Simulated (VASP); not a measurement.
# NdPbI4 (P4/mmm) in VASP: further runs

Runs on NdPbI4. Level: PBE. Tasks: relaxation of cell and atoms, single point.

All numbers are computed with VASP 6.6.1; they aren't measurements. Logs are shortened: lines on timing, memory, paths and dates and some standing lists are left out, and cuts for length are marked.

## Step 1: The cell of the first run

The structure is tetragonal, space group P4/mmm (No. 123). The conventional cell has a = 5.168 Å, b = 5.168 Å, c = 7.481 Å, α = 90.00°, β = 90.00°, γ = 90.00°. Nd (site symmetry 4/mmm) has 8 I at 3.11 Å within 4.1 Å. Within 4.3 Å of Pb (site symmetry 4/mmm) lie 8 I at 3.27 Å. Within 4.1 Å of I (site symmetry 2mm) lie 2 Nd at 3.11 Å and 2 Pb at 3.27 Å and 6 I at 3.46 to 4.02 Å.

The cell was generated, and may not be a known phase.

## Step 2: Relaxation of cell and atoms, PBE

INCAR

```
SYSTEM = NdPbI4
ALGO     = Normal         ! electronic algorithm
EDIFF    = 1E-7           ! SCF threshold, eV
EDIFFG   = -0.04          ! ionic threshold
ENCUT    = 500            ! plane-wave cutoff, eV
GGA      = PE             ! functional
GGA_COMPAT= .FALSE.      
IBRION   = 2              ! ionic algorithm
ISIF     = 3              ! what is computed and relaxed
ISMEAR   = 0              ! smearing method
LASPH    = .TRUE.         ! aspherical terms in the spheres
LCHARG   = .FALSE.        ! write CHGCAR
LMAXMIX  = 6              ! l up to which the mixer works
LREAL    = .FALSE.        ! projectors in reciprocal space
LWAVE    = .FALSE.        ! write WAVECAR
NELM     = 200            ! most SCF steps
NELMIN   = 4            
NSW      = 90             ! ionic steps
PREC     = Accurate       ! precision mode
SIGMA    = 0.1            ! smearing width, eV
```

KPOINTS

```
k-points
0
G
  4 4 2
  0 0 0
```

POSCAR

```
NdPbI4
1.0
    5.1678582000      0.0000000000      0.0000000000
    0.0000000000      5.1678582000      0.0000000000
    0.0000000000      0.0000000000      7.4814194200
Nd Pb I
1 1 4
Direct
    0.5000000000      0.5000000000      0.5000000000
    0.0000000000      0.0000000000      0.0000000000
    0.5000000000      0.0000000000      0.7312811000
    0.0000000000      0.5000000000      0.2687189000
    0.5000000000      0.0000000000      0.2687189000
    0.0000000000      0.5000000000      0.7312811000
```

Potentials or basis: VASP PAW PBE potentials, release 64 (Nd_3, Pb_d, I), 4f in core.

Started as:

```sh
> cat potpaw_PBE.64/Nd_3/POTCAR potpaw_PBE.64/Pb_d/POTCAR potpaw_PBE.64/I/POTCAR > POTCAR
> mpirun -np 1 vasp_std > vasp.out
```

OUTCAR:

```text
SYSTEM = NdPbI4
   EDIFF = 1E-7
   EDIFFG = -0.04
   ENCUT = 500
   GGA = PE
   IBRION = 2
   ISIF = 3
   ISMEAR = 0
   LASPH = .TRUE.
   LREAL = .FALSE.
   NELM = 200
   NELMIN = 4
   NSW = 90
   PREC = Accurate

 ion  position               nearest neighbor table
   1  0.500  0.500  0.500-   3 3.11   4 3.11   5 3.11   6 3.11   3 3.11   5 3.11   4 3.11   6 3.11

   2  0.000  0.000  0.000-   3 3.27   4 3.27   5 3.27   6 3.27   4 3.27   6 3.27   3 3.27   5 3.27

   3  0.500  0.000  0.731-   1 3.11   1 3.11   2 3.27   2 3.27   5 3.46
   4  0.000  0.500  0.269-   1 3.11   1 3.11   2 3.27   2 3.27   6 3.46
   5  0.500  0.000  0.269-   1 3.11   1 3.11   2 3.27   2 3.27   3 3.46
   6  0.000  0.500  0.731-   1 3.11   1 3.11   2 3.27   2 3.27   4 3.46

  LATTYP: Found a simple tetragonal cell.
 ALAT       =     5.1678582000
 C/A-ratio  =     1.4476827983

  Lattice vectors:

 A1 = (   5.1678582000,   0.0000000000,   0.0000000000)
 A2 = (   0.0000000000,   5.1678582000,   0.0000000000)
 A3 = (   0.0000000000,   0.0000000000,   7.4814194200)

Analysis of symmetry for initial positions (statically):
=====================================================================
 Subroutine PRICEL returns:
 Original cell was already a primitive cell.

 Routine SETGRP: Setting up the symmetry group for a
 simple tetragonal supercell.

 Subroutine GETGRP returns: Found 16 space group operations
 (whereof 16 operations were pure point group operations)
 out of a pool of 16 trial point group operations.

The static configuration has the point symmetry D_4h.

Analysis of symmetry for dynamics (positions and initial velocities):
=====================================================================
 Subroutine PRICEL returns:
 Original cell was already a primitive cell.

 Routine SETGRP: Setting up the symmetry group for a
 simple tetragonal supercell.

 Subroutine GETGRP returns: Found 16 space group operations
 (whereof 16 operations were pure point group operations)
 out of a pool of 16 trial point group operations.

The dynamic configuration has the point symmetry D_4h.

 Subroutine INISYM returns: Found 16 space group operations
 (whereof 16 operations are pure point group operations),
 and found     1 'primitive' translations

----------------------------------------------------------------------------------------

                                     Primitive cell

  volume of cell :     199.8045

  direct lattice vectors                    reciprocal lattice vectors
     5.167858200  0.000000000  0.000000000     0.193503761  0.000000000  0.000000000
[... 67 lines left out ...]
   dimension x,y,z NGXF=    80 NGYF=   80 NGZF=  112
   ions per type =               1   1   4
   NGX,Y,Z   is equivalent  to a cutoff of  12.87, 12.87, 12.44 a.u.
   NGXF,Y,Z  is equivalent  to a cutoff of  25.74, 25.74, 24.89 a.u.
 SYSTEM =  NdPbI4
   PREC   = accura    normal or accurate (medium, high low for compatibility)
   ISTART =      0    job   : 0-new  1-cont  2-samecut
   ICHARG =      2    charge: 1-file 2-atom 10-const
   ISPIN  =      1    spin polarized calculation?
   LNONCOLLINEAR =      F non collinear calculations
   LSORBIT =      F    spin-orbit coupling
   LASPH  =      T    aspherical Exc in radial PAW
   ENCUT  =  500.0 eV  36.75 Ry    6.06 a.u.   9.42  9.42 13.64*2*pi/ulx,y,z
   NELM   =    200;   NELMIN=  4; NELMDL= -5     # of ELM steps
   EDIFF  = 0.1E-06   stopping-criterion for ELM
   LREAL  =      F    real-space projection
   EDIFFG = -.4E-01   stopping-criterion for IOM
   NSW    =     90    number of steps for IOM
   IBRION =      2    ionic relax: 0-MD 1-quasi-New 2-CG
   NFREE  =      1    steps in history (QN), initial steepest desc. (CG)
   ISIF   =      3    stress and relaxation
   ISYM   =      2    0-nonsym 1-usesym 2-fastsym
   POTIM  = 0.5000    time-step for ionic-motion
   TEBEG  =    0.0;   TEEND  =   0.0 temperature during run
   PSTRESS=    0.0 pullay stress
   NELECT =      53.0000    total number of electrons
   NUPDOWN=      -1.0000    fix difference up-down
   EMIN   =  10.00;   EMAX   =-10.00  energy-range for DOS
   EFERMI =   0.00;   METHOD = LEGACY
   ISMEAR =     0;   SIGMA  =   0.10  broadening in eV -4-tet -1-fermi 0-gaus
   EFERMI_NEDOS =   21; number of points for ismear=-14 and -15
   IALGO  =     38    algorithm
   IMIX   =      4    mixing-type and parameters
     AMIX     =   0.40;   BMIX     =  1.00
     AMIX_MAG =   1.60;   BMIX_MAG =  1.00
  volume/ion in A,a.u.               =      33.30       224.72
  Fermi-wavevector in a.u.,A,eV,Ry     =   1.051877  1.987760 15.054108  1.106446
  Thomas-Fermi vector in A             =   2.186938
   LORBIT       =      0    0 simple, 1 ext, 2 COOP (PROOUT), +10 PAW based schemes
   GGA     = PE    functional components
   LHFCALC =     F    Hartree Fock is set to
   AEXX    =    0.0000 exact exchange contribution
   IVDW    =     0    specifies the selected vdW correction
   LEPSILON=     F    determine dielectric tensor
   LRPA    =     F    only Hartree local field effects (RPA)
 conjugate gradient relaxation of ions
 non-spin polarized calculation
 Gauss-broadening in eV      SIGMA  =   0.10
  energy-cutoff  :      500.00
  volume of cell :      199.80
 maximum number of plane-waves:      5111
 NGX is ok and might be reduce to    40

--------------------------------------- Ionic step        1  -------------------------------------------

 number of electron      52.9999997 magnetization

 Free energy of the ion-electron system (eV)
  ---------------------------------------------------
  ext. energy  EPLUGINS =         0.00000000
  ---------------------------------------------------
  free energy    TOTEN  =       -18.45651362 eV

  energy without entropy =      -18.43607544  energy(sigma->0) =      -18.44629453

 E-fermi :   6.7856     XC(G=0):  -9.1636

 val. band max:        6.7514620120   @ k =   0.2500   0.2500   0.5000
 cond. band min:       6.8419168882   @ k =   0.5000   0.2500   0.5000
 fundamental gap:      0.0904548762
 Fermi energy:         6.7856018894

 k-point     1 :       0.0000    0.0000    0.0000
  band No.  band energies     occupation
      1     -32.3822      2.00000
      2     -13.7412      2.00000
      3     -13.5851      2.00000
      4     -13.5851      2.00000
      5     -11.2619      2.00000
      6     -11.2325      2.00000
[... 636 lines left out ...]
--------------------------------------- Ionic step        7  -------------------------------------------

 number of electron      52.9999989 magnetization

 Free energy of the ion-electron system (eV)
  ---------------------------------------------------
  ext. energy  EPLUGINS =         0.00000000
  ---------------------------------------------------
  free energy    TOTEN  =       -19.52852028 eV

  energy without entropy =      -19.49513885  energy(sigma->0) =      -19.51182957

 E-fermi :   5.0664     XC(G=0):  -8.3253

 val. band max:        5.0556236272   @ k =   0.2500   0.2500   0.5000
 cond. band min:       5.0966586566   @ k =   0.2500   0.0000   0.5000
 fundamental gap:      0.0410350294
 Fermi energy:         5.0664344420

 k-point     1 :       0.0000    0.0000    0.0000
  band No.  band energies     occupation
      1     -34.8820      2.00000
      2     -16.0118      2.00000
      3     -15.9173      2.00000
      4     -15.9173      2.00000
      5     -13.2499      2.00000
      6     -13.2405      2.00000
[... 430 lines left out ...]
  FREE ENERGIE OF THE ION-ELECTRON SYSTEM (eV)
  ---------------------------------------------------
  free  energy   TOTEN  =       -19.5285202835 eV

  energy  without entropy=      -19.4951388503  energy(sigma->0) =      -19.51182957

 reached required accuracy - stopping structural energy minimisation
```

OSZICAR:

```text
N       E                     dE             d eps       ncg     rms          rms(c)
DAV:   1     0.477530066742E+03    0.47753E+03   -0.22045E+04   744   0.149E+03
DAV:   2     0.346819832365E+02   -0.44285E+03   -0.43236E+03   835   0.371E+02
DAV:   3    -0.162062735286E+02   -0.50888E+02   -0.50019E+02  1145   0.124E+02
[... 77 lines left out ...]
DAV:   4    -0.195285161372E+02    0.13213E-04   -0.11931E-04  1174   0.474E-02    0.254E-02
DAV:   5    -0.195285174337E+02   -0.12965E-05   -0.10482E-05  1203   0.150E-02    0.145E-02
DAV:   6    -0.195285198218E+02   -0.23881E-05   -0.43507E-06  1275   0.112E-02    0.327E-03
DAV:   7    -0.195285202810E+02   -0.45928E-06   -0.32903E-07   818   0.288E-03    0.110E-03
DAV:   8    -0.195285202835E+02   -0.25007E-08   -0.34999E-08   477   0.127E-03
   7 F= -.19528520E+02 E0= -.19511830E+02  d E =-.667519E-03
```

CONTCAR:

```text
NdPbI4
   1.00000000000000
     5.4886182020079826    0.0000000000000000    0.0000000000000000
     0.0000000000000000    5.4886182020079826    0.0000000000000000
     0.0000000000000000    0.0000000000000000    8.0409314243583854
  Nd              Pb              I
     1     1     4
Direct
     0.5000000000000000    0.5000000000000000    0.5000000000000000
     0.0000000000000000    0.0000000000000000    0.0000000000000000
     0.5000000000000000    0.0000000000000000    0.7371980505176630
     0.0000000000000000    0.5000000000000000    0.2628019494823371
     0.5000000000000000    0.0000000000000000    0.2628019494823371
     1.0000000000000000    0.5000000000000000    0.7371980505176630

  0.00000000E+00  0.00000000E+00  0.00000000E+00
  0.00000000E+00  0.00000000E+00  0.00000000E+00
  0.00000000E+00  0.00000000E+00  0.00000000E+00
  0.00000000E+00  0.00000000E+00  0.00000000E+00
  0.00000000E+00  0.00000000E+00  0.00000000E+00
  0.00000000E+00  0.00000000E+00  0.00000000E+00
```

It took 7.7 min on 1 thread of Intel Xeon 6975P-C (Granite Rapids), shared host; peak memory 0.35 GiB.

Results:

* Free energy: -19.5285 eV
* Relaxed volume: 40.37 Å³/atom
* Relaxed cell: a = 5.489 Å, b = 5.489 Å, c = 8.041 Å, α = 90.00°, β = 90.00°, γ = 90.00°
* Space group after relaxing (to 0.1 Å): P4/mmm (No. 123)
* Energy gained by relaxing: 178.7 meV/atom
* Ionic steps: 7
* Pressure after relaxing: 0.0 GPa
* Largest force after relaxing: 0.019 eV/Å
* Band gap on the k mesh: zero (an odd number of electrons rules out a gap without spin polarisation)

Forces on the atoms (eV/Å):
```
Nd   0.000  0.000  0.000
Pb   0.000  0.000  0.000
I    0.000  0.000  0.019
I    0.000  0.000 -0.019
I    0.000  0.000 -0.019
I    0.000  0.000  0.019
```

The path:
```
step  energy change (eV)  largest force (eV/Å)  pressure (GPa)  volume (Å³)
   1              0.0000                0.8129            9.13       199.80
   2             -0.9744                0.0510           -1.67       259.85
   3             -1.0683                0.0975            0.03       242.58
   4             -1.0683                0.0883           -0.08       243.49
   5             -1.0701                0.0658           -0.06       243.19
   6             -1.0713                0.0244           -0.03       242.64
   7             -1.0720                0.0188            0.01       242.23
```

Final structure:
```yaml
crystal:
  lattice:
    - [5.48862, 0.00000, 0.00000]
    - [0.00000, 5.48862, 0.00000]
    - [0.00000, 0.00000, 8.04093]
  atoms:
    - { symbol: Nd, position: [0.50000, 0.50000, 0.50000] }
    - { symbol: Pb, position: [0.00000, 0.00000, 0.00000] }
    - { symbol: I, position: [0.50000, 0.00000, 0.73720] }
    - { symbol: I, position: [0.00000, 0.50000, 0.26280] }
    - { symbol: I, position: [0.50000, 0.00000, 0.26280] }
    - { symbol: I, position: [0.00000, 0.50000, 0.73720] }
```

Caveat: the k points lie up to 0.39 Å⁻¹ apart in the final cell, too coarse for converged energies and pressures of a metal; the volume moved by over 15 % at a fixed basis, so the end points are rough; spin-orbit coupling is left out, which moves the levels of the heavy elements; the 4f electrons are frozen in the core, so they carry no moment and show no levels; an odd number of electrons without spin polarisation forces a metal; a magnetic or distorted state may lie lower; the run has no spin polarisation. Spin polarisation is off, so any magnetic state and its effect on volume and gap are missing.

[end of part 1 of 2]

The gap in the log of VASP goes by the Fermi energy; the results here count the filled bands.